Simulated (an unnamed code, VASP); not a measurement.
One calculation of Li2Nb, two programs

File INCAR:

```
ALGO     = Normal         # electronic algorithm
EDIFF    = 1E-7           # SCF threshold, eV
EDIFFG   = -0.01          # ionic threshold
ENCUT    = 600            # plane-wave cutoff, eV
GGA      = PE             # functional
IBRION   = 2              # ionic algorithm
ISIF     = 3              # what is computed and relaxed
ISMEAR   = 0              # smearing method
LASPH    = T              # aspherical terms in the spheres
LCHARG   = F              # write CHGCAR
LREAL    = F              # projectors in reciprocal space
LWAVE    = F              # write WAVECAR
NELM     = 80             # most SCF steps
NSW      = 100            # ionic steps
PREC     = Accurate       # precision mode
SIGMA    = 0.1            # smearing width, eV
```

Contents of KPOINTS:

```
k-points
0
Gamma
  14 14 14
```

POSCAR

```
Li2Nb
1.0
    0.0000000000      3.0820535969      3.0820535969
    3.0820535969      0.0000000000      3.0820535969
    3.0820535969      3.0820535969      0.0000000000
Li Nb
2 1
Direct
    0.2500000000      0.2500000000      0.2500000000
    0.7500000000      0.7500000000      0.7500000000
    0.0000000000      0.0000000000      0.0000000000
```

Input for the unnamed code:

```yaml
crystal:
  lattice:
    - [0.0, 3.0820535969, 3.0820535969]
    - [3.0820535969, 0.0, 3.0820535969]
    - [3.0820535969, 3.0820535969, 0.0]
  atoms:
    - { symbol: Li, position: [0.25, 0.25, 0.25] }
    - { symbol: Li, position: [0.75, 0.75, 0.75] }
    - { symbol: Nb, position: [0.0, 0.0, 0.0] }
basis:
  ecutwfc: 420
kpoints:
  mp_grid: { grid: [14, 14, 14] }
hamiltonian:
  xc: pbe
scf:
  occupations: { method: gaussian, width: 0.1 }
output:
  forces: true
  stress: true
  eigenvalues: true
relax:
  adjacent_minimum: "off"
  f_tol: 0.01
  max_steps: 80
  cell: { stress_tol: 0.05 }
```

Alike in both runs: task relaxation of cell and atoms; functional PBE; k mesh 14 × 14 × 14; occupations gaussian, width 0.1 eV; no spin polarisation.

```csv
,VASP,unnamed code
version,VASP 6.6.1,unnamed code
potentials or method,"VASP PAW PBE potentials, release 64 (Li_sv, Nb_sv)","scalar-relativistic, plane waves, PAW"
plane-wave cutoff (eV),600,420
valence electrons in the cell,19,19
```

VASP gave:

```
gap on the k mesh at the Fermi level, each at its own relaxed structure (eV)  : none
relaxed volume (Å³/atom)                                                      : 19.52
relaxed length of the cell vector where the two differ most in proportion (Å) : 4.359
```

Problem. Which values does the unnamed code return?

Solution. gap on the k mesh at the Fermi level, each at its own relaxed structure (eV): none; relaxed volume (Å³/atom): 19.64; relaxed length of the cell vector where the two differ most in proportion (Å): 4.368.

A gap of «none» marks a metal or a gap that the smearing closes.

Noted on VASP's run: the cutoff is under 1.25 times that of the potentials, so the pressure is a little rough; the relaxation stopped at its first step, so nothing moved.

How long it took:

- unnamed code: 6.8 s of wall time on 1 thread of an Intel Xeon 6975P-C (Granite Rapids), started by `dft run input.yaml --threads 1 --pin off --max-ram 2560MiB --backend cpu --events-out ev --progress --plain --runs-dir out`.

Each time is that of a single run on a host shared with other jobs, which can slow it. The unnamed code's time covers its whole relaxation, of 3 steps. The unnamed code was a development build. These times show the scale of the cost.
